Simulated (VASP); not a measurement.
A run of VASP 6.6.1 is set up as follows.

File POSCAR:

```
BAs
1.0
    0.0312616785      2.3846202145      2.3846202145
    2.3846202145      0.0312616785      2.3846202145
    2.3846202145      2.3846202145      0.0312616785
B As
1 1
Direct
    0.0005681580      0.0005681580      0.0005681580
    0.2494318420      0.2494318420      0.2494318420
```

The input INCAR.step1:

```
SYSTEM = BAs
ALGO     = Normal         ! electronic algorithm
EDIFF    = 1E-5           ! SCF threshold, eV
ENCUT    = 550            ! plane-wave cutoff, eV
GGA      = PE             ! functional
GGA_COMPAT= .False.      
ISMEAR   = 0              ! smearing method
LASPH    = .True.         ! aspherical terms in the spheres
LCHARG   = .False.        ! write CHGCAR
LREAL    = .False.        ! projectors in reciprocal space
LWAVE    = .True.         ! write WAVECAR
NBANDS   = 11             ! bands
NELM     = 120            ! most SCF steps
PREC     = Accurate       ! precision mode
SIGMA    = 0.01           ! smearing width, eV
```

The input INCAR.step2:

```
SYSTEM = BAs
ALGO     = Normal         ! electronic algorithm
EDIFF    = 1E-6           ! SCF threshold, eV
ENCUT    = 550            ! plane-wave cutoff, eV
GGA_COMPAT= .False.      
ISIF     = 2              ! what is computed and relaxed
ISMEAR   = 0              ! smearing method
ISTART   = 1            
LASPH    = .True.         ! aspherical terms in the spheres
LCHARG   = .False.        ! write CHGCAR
LMIXTAU  = .True.       
LREAL    = .False.        ! projectors in reciprocal space
LWAVE    = .False.        ! write WAVECAR
METAGGA  = R2SCAN         ! meta-GGA
NBANDS   = 11             ! bands
NELM     = 120            ! most SCF steps
PREC     = Accurate       ! precision mode
SIGMA    = 0.01           ! smearing width, eV
```

Contents of KPOINTS:

```
k-points
0
Gamma
  10 10 10
  0 0 0
```

Potentials or basis: VASP PAW PBE potentials, release 64 (B, As).

Run with:

```bash
$ cat potpaw_PBE.64/B/POTCAR potpaw_PBE.64/As/POTCAR > POTCAR
$ cp INCAR.step1 INCAR
$ mpirun -np 1 vasp_std > vasp.out
$ cp INCAR.step2 INCAR
$ mpirun -np 1 vasp_std > vasp.out
```

Task: Estimate the pressure.

Result: 4.7 GPa.

Task: Estimate the largest force.

Result: 0.004 eV/Å.

Task: Estimate the band gap on the k mesh.

Result: 1.27 eV (least direct gap 3.16 eV).

Forces in eV/Å, atoms in the order of the input:
```
B    0.002  0.002  0.002
As  -0.002 -0.002 -0.002
```

Caveat: the cell differs from its parent crystal (epitaxial 111 strain -1.6%); the cell stands under pressure; the PAW data sets were made with another functional, which shifts forces and pressure a little. A k mesh can miss the band edges.

Timing: the r2SCAN single point behind this (2 atoms in its input) took 2 min of wall time on one MPI rank of Intel Xeon Platinum 8488C (Sapphire Rapids). The host was shared with other jobs.
